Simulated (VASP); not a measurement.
Wanted: the native input for a VASP 6.6.1 run.

| Item | Value |
| --- | --- |
| Task | single point |
| Functional | PBE |
| Potentials or basis | VASP PAW PBE potentials, release 64 (Nd_3, Cd, C), 4f in core |
| Cutoff | 600 eV |
| k mesh | 3 × 3 × 3 |
| Occupations | gaussian, width 0.2 eV |
| Spin | no spin polarisation |
| Dipole correction | no |
| Further INCAR settings | ALGO = Normal; EDIFF = 1e-06; NBANDS = 53 |

The structure of Nd2CdC2 lies in POSCAR:

```
Nd2CdC2
1.0
    4.4349952870     -5.5588971193      0.0000000000
    4.4349952870      5.5588971193      0.0000000000
    0.0000000000      0.0000000000      6.1517357775
Nd Cd C
4 2 4
Direct
    0.5000000000      0.5000000000      0.0000000000
    0.5000000000      0.5000000000      0.5000000000
    0.7699965818      0.2300034182      0.2500000000
    0.2300034182      0.7699965818      0.7500000000
    0.0000000000      0.0000000000      0.0000000000
    0.0000000000      0.0000000000      0.5000000000
    0.2321765321      0.2321765321      0.0000000000
    0.7678234679      0.7678234679      0.5000000000
    0.7678234679      0.7678234679      0.0000000000
    0.2321765321      0.2321765321      0.5000000000
```

The cell was generated, and may not be a known phase.

The input as run:

INCAR

```
SYSTEM = Nd2CdC2
PREC     = Accurate       ! precision mode
ENCUT    = 600            ! plane-wave cutoff, eV
EDIFF    = 1E-6           ! SCF threshold, eV
ISMEAR   = 0              ! smearing method
SIGMA    = 0.2            ! smearing width, eV
LREAL    = .FALSE.        ! projectors in reciprocal space
LASPH    = .TRUE.         ! aspherical terms in the spheres
NELM     = 200            ! most SCF steps
ALGO     = Normal         ! electronic algorithm
ISIF     = 2              ! what is computed and relaxed
LWAVE    = .FALSE.        ! write WAVECAR
LCHARG   = .TRUE.         ! write CHGCAR
GGA      = PE             ! functional
LELF     = .TRUE.         ! ELF
LVHAR    = .TRUE.       
NBANDS   = 53             ! bands
GGA_COMPAT= .FALSE.      
LMAXMIX  = 6              ! l up to which the mixer works
```

KPOINTS

```
Automatic mesh
0
G
  3 3 3
  0 0 0
```

Potentials or basis: VASP PAW PBE potentials, release 64 (Nd_3, Cd, C), 4f in core.

Command:

```console
$ cat potpaw_PBE.64/Nd_3/POTCAR potpaw_PBE.64/Cd/POTCAR potpaw_PBE.64/C/POTCAR > POTCAR
$ mpirun -np 1 vasp_std > vasp.out
```

It gave:

- Pressure: 0.8 GPa
- Largest force: 0.140 eV/Å
- Band gap on the k mesh: zero (bands 42 and 43 overlap by 0.19 eV)

Caveat: spin-orbit coupling is left out, which moves the levels of the heavy elements; the 4f electrons are frozen in the core, so they carry no moment and show no levels.

Wall time 6.2 min on 1 thread of Intel(R) Xeon(R) Platinum 8175M CPU @ 2.50GHz (Skylake/Cascade Lake), with other jobs on the host, peak memory 0.51 GiB.
